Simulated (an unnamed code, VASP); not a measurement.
## Ta2C: VASP beside the unnamed code

```
Ta C
1.0
     3.12700    0.02787    0.02452
    -1.53937    2.64714   -0.01139
     0.03905    0.00160    4.98405
Ta C
2 1
Direct
  0.31810 0.65334 0.25284
  0.64589 0.29610 0.73947
  0.00368 0.99167 0.99727
```

Change from the starting cell: kmesh displaced: [1, 1, 1] Gamma-centred.

Alike in both runs: task single point; functional PBEsol; k mesh 1 × 1 × 1; occupations gaussian, width 0.1 eV; no spin polarisation.

|  | VASP | unnamed code |
| --- | --- | --- |
| version | VASP 6.6.1 | unnamed code |
| potentials or method | VASP PAW PBE potentials, release 64 (Ta_sv_GW, C), cutoff 700 eV | scalar-relativistic, plane waves, PAW |
| valence electrons in the cell | 30 | 30 |

```csv
,VASP,unnamed code,unnamed code less VASP
gap on the k mesh at the Fermi level (eV),0.18,0.18,+0.001
least direct gap on the mesh (eV),0.18,0.18,+0.001
rms of the force components (eV/Å),4.724,4.738,+0.0135
```

VASP's potentials were made for PBE, not for PBEsol. Atom by atom the forces differ by 0.015 eV/Å (rms over components). With one functional, cell and mesh, what is left measures potentials, basis and numerics.

The k mesh is coarse, so the values compare programs but aren't converged. Spin-orbit coupling is off throughout.
